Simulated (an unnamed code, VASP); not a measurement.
**Two plane-wave programs on VN**

File INCAR:

```
SYSTEM = VN
PREC = Accurate ; ENCUT = 600
EDIFF = 1E-7 ; ISMEAR = -1
SIGMA = 0.1 ; LREAL = .FALSE.
LASPH = .TRUE. ; NELM = 200
ALGO = Normal ; ISIF = 3
LWAVE = .FALSE. ; LCHARG = .FALSE.
ISPIN = 2 ; MAGMOM = 1.5 0
LORBIT = 11 ; LMAXMIX = 4
LDAU = .TRUE. ; LDAUTYPE = 2
LDAUL = 2 -1 ; LDAUU = 1.92 0
LDAUJ = 0 0 ; LDAUPRINT = 1
GGA = PE ; IBRION = 2
NSW = 60 ; EDIFFG = -0.01
GGA_COMPAT = .FALSE. ; NELMIN = 4
```

File KPOINTS:

```
Automatic mesh
0
G
  7 7 7
  0 0 0
```

The input POSCAR:

```
VN
1.0
    0.0000000000      2.1716807800      2.1716807800
    2.1716807800      0.0000000000      2.1716807800
    2.1716807800      2.1716807800      0.0000000000
V N
1 1
Direct
    0.0000000000      0.0000000000      0.0000000000
    0.5000000000      0.5000000000      0.5000000000
```

Input for the unnamed code:

```yaml
crystal:
  lattice:
    - [0.0, 2.17168078, 2.17168078]
    - [2.17168078, 0.0, 2.17168078]
    - [2.17168078, 2.17168078, 0.0]
  atoms:
    - { symbol: V, position: [0.0, 0.0, 0.0], spin: 1.5 }
    - { symbol: "N", position: [0.5, 0.5, 0.5] }
kpoints:
  mp_grid: { grid: [7, 7, 7], shift: [0, 0, 0] }
magnetization:
  spin_polarized: true
scf:
  occupations: { method: fermi_dirac }
hamiltonian:
  pseudopotentials: { kind: paw }
  xc: pbe
  hubbard:
    projectors: all-electron-ortho-atomic
    sites: [{ l: d, u_eff: 1.92, site: 0 }]
basis:
  ecutwfc: 420
output:
  forces: true
  stress: true
  eigenvalues: true
relax:
  max_steps: 40
  cell: {}
```

Alike in both runs: task relaxation of cell and atoms; functional PBE; k mesh 7 × 7 × 7; collinear spin; Hubbard terms V d U = 1.92 eV.

```csv
,VASP,unnamed code
version,VASP 6.6.1,unnamed code
potentials or method,"VASP PAW PBE potentials, release 64 (V_sv, N), cutoff 600 eV",PAW plane waves
occupations,"fermi-dirac, width 0.1 eV",fermi-dirac
valence electrons in the cell,18,18
```

|  | VASP | unnamed code | unnamed code less VASP |
| --- | --- | --- | --- |
| gap on the k mesh at the Fermi level, each at its own relaxed structure (eV) | none | none | - |
| net moment per atom (μB) | 0.69 | 0.84 | +0.153 |
| size of the moment on the site where the two differ most (μB) | 1.35 | 1.39 | +0.042 |
| relaxed volume (Å³/atom) | 9.20 | 9.30 | +0.093 |
| relaxed cell length with the largest relative difference (Å) | 2.964 | 2.974 | +0.0099 |

The net moments are unlike, so the other rows may belong to different states. Site moments also hang on the region over which each program counts them. The programs project onto different local orbitals, so the same U acts differently, and such runs can settle in different states. A gap of «none» marks a metal or a gap that the smearing closes. The unnamed code's warnings: end state compared, filled band counts differ across k points.

Run times:

|  | unnamed code | VASP |
| --- | --- | --- |
| wall time | 22 s | not given |
| run on | 1 thread | 1 core |
| processor | Intel Xeon Platinum 8559C (Emerald Rapids) | Intel Xeon Platinum 8175M (Skylake/Cascade Lake) |
| launch command | `dft run input.yaml --threads 1 --pin off --max-ram 2560MiB --backend cpu --events-out ev --progress --plain --runs-dir out` | `mpirun -np 1 vasp_std > vasp.out` |

Each run was timed once on a shared host, so it is rough. The unnamed code's time covers its whole relaxation, of 9 steps. The unnamed code was a development build.
